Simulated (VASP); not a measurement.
Here is a VASP 6.6.1 calculation.

File INCAR:

```
SYSTEM = SbRu2
PREC = Accurate
ENCUT = 500
EDIFF = 1E-7
ISMEAR = 0
SIGMA = 0.1
LREAL = .False.
LASPH = .True.
NELM = 120
ALGO = Normal
ISIF = 3
LWAVE = .False.
LCHARG = .False.
GGA = PE
IBRION = 2
NSW = 90
EDIFFG = -0.04
GGA_COMPAT = .False.
NELMIN = 4
```

File KPOINTS:

```
Automatic mesh
0
Gamma
  6 6 6
  0 0 0
```

POSCAR

```
SbRu2
1.0
    0.0000000000      2.9751140897      2.9751140897
    2.9751140897      0.0000000000      2.9751140897
    2.9751140897      2.9751140897      0.0000000000
Sb Ru
1 2
Direct
    0.0000000000      0.0000000000      0.0000000000
    0.2500000000      0.2500000000      0.2500000000
    0.7500000000      0.7500000000      0.7500000000
```

Potentials or basis: VASP PAW PBE potentials, release 64 (Sb, Ru_pv).

Launch:

```console
$ cat potpaw_PBE.64/Sb/POTCAR potpaw_PBE.64/Ru_pv/POTCAR > POTCAR
$ mpirun -np 1 vasp_std > vasp.out
```

Question: Estimate the space group after relaxing (to 0.1 Å).

Answer: Fm-3m (No. 225).

Question: Predict the band gap on the k mesh.

Answer: Zero (an odd number of electrons rules out a gap without spin polarisation).

Question: What does it give for the relaxed volume?

Answer: 18.59 Å³/atom.

Question: Predict the relaxed cell.

Answer: a = 4.289 Å, b = 4.289 Å, c = 4.289 Å, α = 60.00°, β = 60.00°, γ = 60.00°.

Step by step:
```
step  energy change (eV)  largest force (eV/Å)  pressure (GPa)  volume (Å³)
   1              0.0000                0.0000           10.70        52.67
   2              0.2222                0.0000          -14.15        62.12
   3             -0.0949                0.0000           -0.33        55.78
```

Caveat: spin-orbit coupling is left out, which moves the levels of the heavy elements.

The PBE cell relaxation behind this (3 atoms in its input) took 43 s of wall time on one MPI rank of Intel Xeon 8481C. The host was shared with other jobs.
